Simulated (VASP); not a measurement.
# CuRu (Pm-3m) in VASP: single point with r2SCAN

Aim: the single point of CuRu with r2SCAN.

Everything below comes from runs of VASP 6.6.1. Logs are shortened: lines on timing, memory, paths and dates and some standing lists are left out, and cuts for length are marked.

## (1) The cell of the first run

It takes space group Pm-3m (No. 221, cubic). Conventional cell: a = 2.926 Å, b = 2.926 Å, c = 2.926 Å, α = 90.00°, β = 90.00°, γ = 90.00°. Within 3.3 Å of Cu (site symmetry m-3m) lie 8 Ru at 2.53 Å and 6 Cu at 2.93 Å. Ru (site symmetry m-3m) has 8 Cu at 2.53 Å and 6 Ru at 2.93 Å within 3.3 Å.

## (2) Single point, r2SCAN

The input, POSCAR:

```
CuRu
1.0
    2.9264655828      0.0000000000      0.0000000000
    0.0000000000      2.9264655828      0.0000000000
    0.0000000000      0.0000000000      2.9264655828
Cu Ru
1 1
Direct
    0.0000000000      0.0000000000      0.0000000000
    0.5000000000      0.5000000000      0.5000000000
```

The input, INCAR.step1:

```
SYSTEM = CuRu
ALGO = Normal
EDIFF = 1E-5
ENCUT = 900
GGA = PE
GGA_COMPAT = .False.
ISMEAR = 0
LASPH = .True.
LCHARG = .False.
LREAL = .False.
LWAVE = .True.
NBANDS = 24
NELM = 120
PREC = Accurate
SIGMA = 0.1
```

The input, INCAR.step2:

```
SYSTEM = CuRu
ALGO = Normal
EDIFF = 1E-6
ENCUT = 900
GGA_COMPAT = .False.
ISIF = 2
ISMEAR = 0
ISTART = 1
LASPH = .True.
LCHARG = .False.
LMIXTAU = .True.
LREAL = .False.
LWAVE = .False.
METAGGA = R2SCAN
NBANDS = 24
NELM = 120
PREC = Accurate
SIGMA = 0.1
```

The input, KPOINTS:

```
k-points
0
Gamma
  18 18 18
  0 0 0
```

Potentials or basis: VASP PAW PBE potentials, release 64 (Cu_sv_GW, Ru_sv).

On the command line:

```bash
cat potpaw_PBE.64/Cu_sv_GW/POTCAR potpaw_PBE.64/Ru_sv/POTCAR > POTCAR
cp INCAR.step1 INCAR
mpirun -np 1 vasp_std > vasp.out
cp INCAR.step2 INCAR
mpirun -np 1 vasp_std > vasp.out
```

OUTCAR:

```text
SYSTEM = CuRu
   EDIFF = 1E-6
   ENCUT = 900
   ISIF = 2
   ISMEAR = 0
   ISTART = 1
   LASPH = .True.
   LREAL = .False.
   METAGGA = R2SCAN
   NELM = 120
   PREC = Accurate

 ion  position               nearest neighbor table
   1  0.000  0.000  0.000-   2 2.53   2 2.53   2 2.53   2 2.53   2 2.53   2 2.53   2 2.53   2 2.53

   2  0.500  0.500  0.500-   1 2.53   1 2.53   1 2.53   1 2.53   1 2.53   1 2.53   1 2.53   1 2.53

  LATTYP: Found a simple cubic cell.
 ALAT       =     2.9264655828

  Lattice vectors:

 A1 = (   2.9264655828,   0.0000000000,   0.0000000000)
 A2 = (   0.0000000000,   2.9264655828,   0.0000000000)
 A3 = (   0.0000000000,   0.0000000000,   2.9264655828)

Analysis of symmetry for initial positions (statically):
=====================================================================
 Subroutine PRICEL returns:
 Original cell was already a primitive cell.

 Routine SETGRP: Setting up the symmetry group for a
 simple cubic supercell.

 Subroutine GETGRP returns: Found 48 space group operations
 (whereof 48 operations were pure point group operations)
 out of a pool of 48 trial point group operations.

The static configuration has the point symmetry O_h .

Analysis of symmetry for dynamics (positions and initial velocities):
=====================================================================
 Subroutine PRICEL returns:
 Original cell was already a primitive cell.

 Routine SETGRP: Setting up the symmetry group for a
 simple cubic supercell.

 Subroutine GETGRP returns: Found 48 space group operations
 (whereof 48 operations were pure point group operations)
 out of a pool of 48 trial point group operations.

The dynamic configuration has the point symmetry O_h .

 Subroutine INISYM returns: Found 48 space group operations
 (whereof 48 operations are pure point group operations),
 and found     1 'primitive' translations

----------------------------------------------------------------------------------------

                                     Primitive cell

  volume of cell :      25.0628

  direct lattice vectors                    reciprocal lattice vectors
     2.926465583  0.000000000  0.000000000     0.341709127  0.000000000  0.000000000
     0.000000000  2.926465583  0.000000000     0.000000000  0.341709127  0.000000000
     0.000000000  0.000000000  2.926465583     0.000000000  0.000000000  0.341709127

  length of vectors
     2.926465583  2.926465583  2.926465583     0.341709127  0.341709127  0.341709127

  position of ions in fractional coordinates (direct lattice)
     0.000000000  0.000000000  0.000000000
     0.500000000  0.500000000  0.500000000

  ion indices of the primitive-cell ions
   primitive index   ion index
                 1           1
                 2           2

----------------------------------------------------------------------------------------

 KPOINTS: k-points

Automatic generation of k-mesh.
 Grid dimensions read from file:
 generate k-points for:   18   18   18

 Generating k-lattice:

  Cartesian coordinates                     Fractional coordinates (reciprocal lattice)
     0.018983840  0.000000000  0.000000000     0.055555556  0.000000000  0.000000000
     0.000000000  0.018983840  0.000000000     0.000000000  0.055555556  0.000000000
     0.000000000  0.000000000  0.018983840     0.000000000  0.000000000  0.055555556

  Length of vectors
     0.018983840  0.018983840  0.018983840

  Shift w.r.t. Gamma in fractional coordinates (k-lattice)
     0.000000000  0.000000000  0.000000000

 Subroutine IBZKPT returns following result:
 ===========================================

 Found    220 irreducible k-points:

 Following reciprocal coordinates:
            Coordinates               Weight
  0.000000  0.000000  0.000000      1.000000
  0.055556  0.000000  0.000000      6.000000
  0.111111  0.000000  0.000000      6.000000
  0.166667  0.000000  0.000000      6.000000
  0.222222  0.000000  0.000000      6.000000
  0.277778  0.000000  0.000000      6.000000
[... 16 lines left out ...]
  0.277778  0.111111  0.000000     24.000000
  0.333333  0.111111  0.000000     24.000000
 [... further k-points ...]
   k-points           NKPTS =    220   k-points in BZ     NKDIM =    220   number of bands    NBANDS=     24
   number of dos      NEDOS =    301   number of ions     NIONS =      2
   total plane-waves  NPLWV =  27000
   dimension x,y,z NGX =    30 NGY =   30 NGZ =   30
   dimension x,y,z NGXF=    60 NGYF=   60 NGZF=   60
   ions per type =               1   1
   NGX,Y,Z   is equivalent  to a cutoff of  17.04, 17.04, 17.04 a.u.
   NGXF,Y,Z  is equivalent  to a cutoff of  34.08, 34.08, 34.08 a.u.
 SYSTEM =  CuRu
   PREC   = accura    normal or accurate (medium, high low for compatibility)
   ISTART =      1    job   : 0-new  1-cont  2-samecut
   ICHARG =      0    charge: 1-file 2-atom 10-const
   ISPIN  =      1    spin polarized calculation?
   LNONCOLLINEAR =      F non collinear calculations
   LSORBIT =      F    spin-orbit coupling
   LASPH  =      T    aspherical Exc in radial PAW
   ENCUT  =  900.0 eV  66.15 Ry    8.13 a.u.   7.16  7.16  7.16*2*pi/ulx,y,z
   NELM   =    120;   NELMIN=  2; NELMDL=  0     # of ELM steps
   EDIFF  = 0.1E-05   stopping-criterion for ELM
   LREAL  =      F    real-space projection
   EDIFFG = 0.1E-04   stopping-criterion for IOM
   NSW    =      0    number of steps for IOM
   IBRION =     -1    ionic relax: 0-MD 1-quasi-New 2-CG
   NFREE  =      0    steps in history (QN), initial steepest desc. (CG)
   ISIF   =      2    stress and relaxation
   ISYM   =      2    0-nonsym 1-usesym 2-fastsym
   POTIM  = 0.5000    time-step for ionic-motion
   TEBEG  =    0.0;   TEEND  =   0.0 temperature during run
   PSTRESS=    0.0 pullay stress
   NELECT =      35.0000    total number of electrons
   NUPDOWN=      -1.0000    fix difference up-down
   EMIN   =  10.00;   EMAX   =-10.00  energy-range for DOS
   EFERMI =   0.00;   METHOD = LEGACY
   ISMEAR =     0;   SIGMA  =   0.10  broadening in eV -4-tet -1-fermi 0-gaus
   EFERMI_NEDOS =   21; number of points for ismear=-14 and -15
   IALGO  =     38    algorithm
   IMIX   =      4    mixing-type and parameters
     AMIX     =   0.40;   BMIX     =  1.00
     AMIX_MAG =   1.60;   BMIX_MAG =  1.00
  volume/ion in A,a.u.               =      12.53        84.57
  Fermi-wavevector in a.u.,A,eV,Ry     =   1.829872  3.457957 45.558187  3.348432
  Thomas-Fermi vector in A             =   2.884458
   LORBIT       =      0    0 simple, 1 ext, 2 COOP (PROOUT), +10 PAW based schemes
   METAGGA = R2SCAN    functional components
   LHFCALC =     F    Hartree Fock is set to
   AEXX    =    0.0000 exact exchange contribution
   IVDW    =     0    specifies the selected vdW correction
   LEPSILON=     F    determine dielectric tensor
   LRPA    =     F    only Hartree local field effects (RPA)
 non-spin polarized calculation
 Gauss-broadening in eV      SIGMA  =   0.10
  energy-cutoff  :      900.00
  volume of cell :       25.06
 maximum number of plane-waves:      1568
 NGX is ok and might be reduce to    30

 number of electron      35.0000006 magnetization

 Free energy of the ion-electron system (eV)
  ---------------------------------------------------
  ext. energy  EPLUGINS =         0.00000000
  ---------------------------------------------------
  free energy    TOTEN  =       -35.49266671 eV

  energy without entropy =      -35.48291157  energy(sigma->0) =      -35.48778914

 E-fermi :  11.5372     XC(G=0): -15.1787

 val. band max:       11.5215715696   @ k =   0.4444   0.2222   0.0556
 cond. band min:      11.5387482905   @ k =   0.3889   0.2222   0.1111
 fundamental gap:      0.0171767209
 Fermi energy:        11.5372188459

 k-point     1 :       0.0000    0.0000    0.0000
  band No.  band energies     occupation
      1    -105.3927      2.00000
      2     -63.2699      2.00000
      3     -61.2041      2.00000
      4     -61.2041      2.00000
      5     -61.2041      2.00000
      6     -32.3627      2.00000
[... 16 lines left out ...]
     23      28.9553      0.00000
     24      28.9553      0.00000

 k-point     2 :       0.0556    0.0000    0.0000
  band No.  band energies     occupation
      1    -105.3927      2.00000
      2     -63.2694      2.00000
      3     -61.2042      2.00000
      4     -61.2040      2.00000
      5     -61.2040      2.00000
      6     -32.3710      2.00000
[... 16 lines left out ...]
     23      28.7815      0.00000
     24      29.1341      0.00000

 k-point     3 :       0.1111    0.0000    0.0000
  band No.  band energies     occupation
      1    -105.3926      2.00000
      2     -63.2678      2.00000
      3     -61.2047      2.00000
      4     -61.2040      2.00000
      5     -61.2040      2.00000
      6     -32.3948      2.00000
[... 16 lines left out ...]
     23      28.3380      0.00000
     24      29.3651      0.00000

 k-point     4 :       0.1667    0.0000    0.0000
  band No.  band energies     occupation
      1    -105.3925      2.00000
      2     -63.2655      2.00000
      3     -61.2055      2.00000
      4     -61.2038      2.00000
      5     -61.2038      2.00000
      6     -32.4313      2.00000
[... 16 lines left out ...]
     23      27.7681      0.00000
     24      29.4059      0.00000

 k-point     5 :       0.2222    0.0000    0.0000
  band No.  band energies     occupation
      1    -105.3924      2.00000
      2     -63.2626      2.00000
      3     -61.2064      2.00000
      4     -61.2036      2.00000
      5     -61.2036      2.00000
      6     -32.4757      2.00000
[... 16 lines left out ...]
     23      27.1822      0.00000
     24      29.3168      0.00000

 k-point     6 :       0.2778    0.0000    0.0000
  band No.  band energies     occupation
      1    -105.3923      2.00000
      2     -63.2595      2.00000
      3     -61.2074      2.00000
      4     -61.2034      2.00000
      5     -61.2034      2.00000
      6     -32.5228      2.00000
[... 16 lines left out ...]
     23      26.6479      0.00000
     24      29.1530      0.00000
[... 379 lines left out ...]
 k-point    21 :       0.1667    0.1111    0.0000
  band No.  band energies     occupation
      1    -105.3925      2.00000
      2     -63.2631      2.00000
      3     -61.2060      2.00000
      4     -61.2041      2.00000
      5     -61.2037      2.00000
      6     -32.4285      2.00000
[... 16 lines left out ...]
     23      27.9288      0.00000
     24      30.1772      0.00000

 k-point    22 :       0.2222    0.1111    0.0000
  band No.  band energies     occupation
      1    -105.3924      2.00000
      2     -63.2601      2.00000
      3     -61.2069      2.00000
      4     -61.2042      2.00000
      5     -61.2035      2.00000
      6     -32.4727      2.00000
[... 16 lines left out ...]
     23      27.4434      0.00000
     24      30.3348      0.00000

 k-point    23 :       0.2778    0.1111    0.0000
  band No.  band energies     occupation
      1    -105.3923      2.00000
      2     -63.2568      2.00000
      3     -61.2079      2.00000
      4     -61.2043      2.00000
      5     -61.2033      2.00000
      6     -32.5194      2.00000
[... 16 lines left out ...]
     23      26.9713      0.00000
     24      30.3359      0.00000

 k-point    24 :       0.3333    0.1111    0.0000
  band No.  band energies     occupation
      1    -105.3922      2.00000
      2     -63.2538      2.00000
      3     -61.2089      2.00000
      4     -61.2043      2.00000
      5     -61.2032      2.00000
      6     -32.5630      2.00000
[... 16 lines left out ...]
     23      26.5855      0.00000
     24      29.8657      0.00000

 [... further k-points ...]
[... 5 lines left out ...]
  --------------------------------------------------------------------------------------
  -------------------------------------------------------------------------------------
  Total       -0.0593739     -0.0593739     -0.0593739      0.0000000      0.0000000     -0.0000000
  in kB       -3.7955624     -3.7955624     -3.7955624      0.0000000      0.0000000     -0.0000000
  external PRESSURE =      -3.7955624 kB  Pullay stress =       0.0000000 kB

 VOLUME and BASIS-vectors are now :
 -----------------------------------------------------------------------------
  energy-cutoff  :      900.00
  volume of cell :       25.06
      direct lattice vectors                 reciprocal lattice vectors
     2.926465583  0.000000000  0.000000000     0.341709127  0.000000000  0.000000000
     0.000000000  2.926465583  0.000000000     0.000000000  0.341709127  0.000000000
     0.000000000  0.000000000  2.926465583     0.000000000  0.000000000  0.341709127

 POSITION                                       TOTAL-FORCE (eV/Angst)
 -----------------------------------------------------------------------------------
      0.00000      0.00000      0.00000         0.000000      0.000000      0.000000
      1.46323      1.46323      1.46323         0.000000      0.000000      0.000000
 -----------------------------------------------------------------------------------
    total drift:                                0.000000      0.000000     -0.000000

  FREE ENERGIE OF THE ION-ELECTRON SYSTEM (eV)
  ---------------------------------------------------
  free  energy   TOTEN  =       -35.4926667139 eV

  energy  without entropy=      -35.4829115679  energy(sigma->0) =      -35.48778914
```

It took 8.5 min on 1 thread of Intel Xeon 6975P-C (Granite Rapids), shared host; peak memory 0.47 GiB.

What came out:

```yaml
Free_energy: -35.4927 eV
Pressure: -0.4 GPa
Band_gap_on_the_k_mesh: zero (an odd number of electrons rules out a gap without spin polarisation)
```

Levels at points of the mesh, in eV from the Fermi level:
```tsv
k point	band 15	band 16	band 17	band 18	band 19	band 20
(0.00, 0.00, 0.00)	-1.62	-1.62	0.61	0.61	0.61	9.17
(0.50, 0.00, 0.00)	-2.91	-1.82	-1.82	-1.64	0.03	2.60
(0.50, 0.50, 0.00)	-1.14	0.36	0.36	0.40	0.40	1.20
(0.50, 0.50, 0.50)	-2.57	-2.57	1.29	1.29	6.13	8.37
```

Caveat: the PAW data sets were made with another functional, which shifts forces and pressure a little.
